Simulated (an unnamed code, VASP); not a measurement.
SnS2: VASP beside the unnamed code

File INCAR:

```
PREC = Accurate ; ENCUT = 400
EDIFF = 1E-8 ; ISMEAR = -1
SIGMA = 0.01 ; LREAL = F
LASPH = T ; NELM = 120
ALGO = Normal ; ISIF = 2
LWAVE = F ; LCHARG = F
GGA = PE ; LEFG = T
NBANDS = 20 ; GGA_COMPAT = F
```

KPOINTS

```
Automatic mesh
0
Gamma
  10 10 6
```

Contents of POSCAR:

```
SnS2
1.0
    3.4903513316      0.0000000000      0.0000000000
   -1.7451756658      3.0227329213      0.0000000000
    0.0000000000      0.0000000000      5.4940000000
Sn S
1 2
Direct
    0.0000000000      0.0000000000      0.0000000000
    0.6666666667      0.3333333333      0.2639000000
    0.3333333333      0.6666666667      0.7361000000
```

Input for the unnamed code:

```yaml
crystal:
  lattice:
    - [3.4903513316, 0.0, 0.0]
    - [-1.7451756658, 3.0227329213, 0.0]
    - [0.0, 0.0, 5.494]
  atoms:
    - { symbol: Sn, position: [0.0, 0.0, 0.0] }
    - { symbol: S, position: [0.6666666667, 0.3333333333, 0.2639] }
    - { symbol: S, position: [0.3333333333, 0.6666666667, 0.7361] }
kpoints:
  mp_grid: { grid: [10, 10, 6] }
scf:
  occupations: { method: fermi_dirac, width: 0.01 }
hamiltonian:
  xc: pbe
  pseudopotentials: { kind: all_electron, datasets: crystal }
output:
  forces: true
  stress: true
  eigenvalues: true
  efg: { contact_densities: true }
```

Change from the starting cell: equal xx and yy strain of -3 %, crystal datasets.

Alike in both runs: task electric field gradients; functional PBE; k mesh 10 × 10 × 6; occupations fermi-dirac, width 0.01 eV; no spin polarisation.

|  | VASP | unnamed code |
| --- | --- | --- |
| version | VASP 6.6.1 | unnamed code |
| potentials or method | VASP PAW PBE potentials, release 64 (Sn_d, S), cutoff 400 eV | all-electron PAW with datasets made for the crystal, scalar-relativistic |

|  | VASP | unnamed code | unnamed code less VASP |
| --- | --- | --- | --- |
| gap on the k mesh at the Fermi level (eV) | 1.38 | 1.37 | -0.014 |
| pressure (GPa) | 17.2 | 17.4 | +0.16 |
| traceless stress, the component that is largest in VASP (GPa) | -1.80 | -1.83 | -0.035 |
| rms of the force components (eV/Å) | 0.462 | 0.466 | +0.0033 |
| size of Vzz on the site where it differs most (V/Å²) | 9.2 | 4.7 | -4.55 |

Atom by atom the forces differ by 0.003 eV/Å (rms over components). The unnamed code ran all-electron here, and VASP with PAW potentials.

Run times:

- unnamed code: 11 s of wall time on 1 thread of an Intel Xeon 6975P-C (Granite Rapids), started by `dft run input.yaml --threads 1 --pin off --max-ram 4096MiB --backend cpu --events-out ev --progress --plain --runs-dir out`.

Each run was timed once on a shared host, so it is rough. A time includes anything else that the run computed. The unnamed code was a development build. These times show the scale of the cost.
